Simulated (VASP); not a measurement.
Here is a VASP 6.6.1 calculation.

INCAR

```
PREC     = Accurate       # precision mode
ENCUT    = 520            # plane-wave cutoff, eV
EDIFF    = 1E-6           # SCF threshold, eV
ISMEAR   = -1             # smearing method
SIGMA    = 0.2482         # smearing width, eV
LREAL    = Auto         
LASPH    = True           # aspherical terms in the spheres
NELM     = 120            # most SCF steps
ALGO     = Normal         # electronic algorithm
ISIF     = 2              # what is computed and relaxed
LWAVE    = False          # write WAVECAR
LCHARG   = True           # write CHGCAR
GGA      = PE             # functional
LELF     = True           # ELF
LVHAR    = True         
NBANDS   = 64             # bands
ISYM     = -1           
GGA_COMPAT= False
```

Contents of KPOINTS:

```
explicit points
1
Reciprocal
  0.25000000   0.25000000   0.25000000 1
```

File POSCAR:

```
Si3N4
1.0
    6.4521200000      0.2464290000      0.2758340000
    0.2464290000      6.2576870000      0.2386670000
    0.2758340000      0.2386670000      5.9735200000
Si N
9 12
Direct
    0.1718911952      0.6360562730      0.5810185488
    0.4693412728      0.8907255623      0.3584698673
    0.0763614624      0.1822583352      0.4201909196
    0.8232851188      0.5682709593      0.2384991508
    0.7425240566      0.1638820026      0.5431469876
    0.5862894234      0.5075330088      0.7685543972
    0.9867412087      0.3343371534      0.8529838320
    0.7245439703     -0.0003494497     -0.0016043236
    0.1158111402      0.8890470181      0.1026945863
    0.1976522587      0.3753401304      0.5116237133
    0.0060466897      0.3737223074      0.1168058256
    0.7258777822      0.0129874791      0.3068546762
    1.0038828916      0.0535299546     -0.1016670016
    0.2461034849      0.0142994544      0.2749624147
    1.0002179909      0.7447258154      0.3146401777
    0.6681753946      0.4580852322      0.4709415353
    0.4746651396      0.8076463795      0.0543916614
    0.6017178813      0.6099611672      0.0321711735
    0.6621750335      0.2539246292      0.7998173911
    0.4145884639      0.7598920684      0.6410088600
    0.9889209214      0.6880965282      0.8314660456
```

Potentials or basis: VASP PAW PBE potentials, release 64 (Si, N).

Command:

```bash
$ cat potpaw_PBE.64/Si/POTCAR potpaw_PBE.64/N/POTCAR > POTCAR
$ mpirun -np 1 vasp_std > vasp.out
```

Q: Predict the largest force.

A: 7.486 eV/Å.

Q: Estimate the pressure.

A: 1.1 GPa.

Forces in eV/Å, atoms in the order of the input:
```
Si  -2.028  1.481  0.336
Si   1.207 -0.571  0.130
Si   0.361  1.955 -2.414
Si   0.085 -2.201 -0.565
Si   0.476  2.238 -4.088
Si  -0.618  5.440 -2.908
Si   0.914  1.388 -0.638
Si  -0.227  1.879 -0.224
Si   1.814 -1.866 -2.761
N    0.458  0.977  3.775
N   -1.292 -0.062  4.623
N   -5.242 -0.311 -0.292
N   -1.219 -0.563  0.670
N    0.814  2.819  2.007
N    0.373 -2.421  1.387
N    1.539 -0.372 -0.510
N    2.438 -0.012  1.180
N   -0.282 -0.907 -0.298
N    0.731 -5.626  4.883
N   -1.170 -1.050 -2.218
N    0.866 -2.214 -2.073
```

Caveat: the atoms stand as in a frame of molecular dynamics.

Cost: the PBE single point behind this (21 atoms in its input) took 58 s on one MPI rank of Intel Xeon Platinum 8488C (Sapphire Rapids). The host was shared with other jobs.
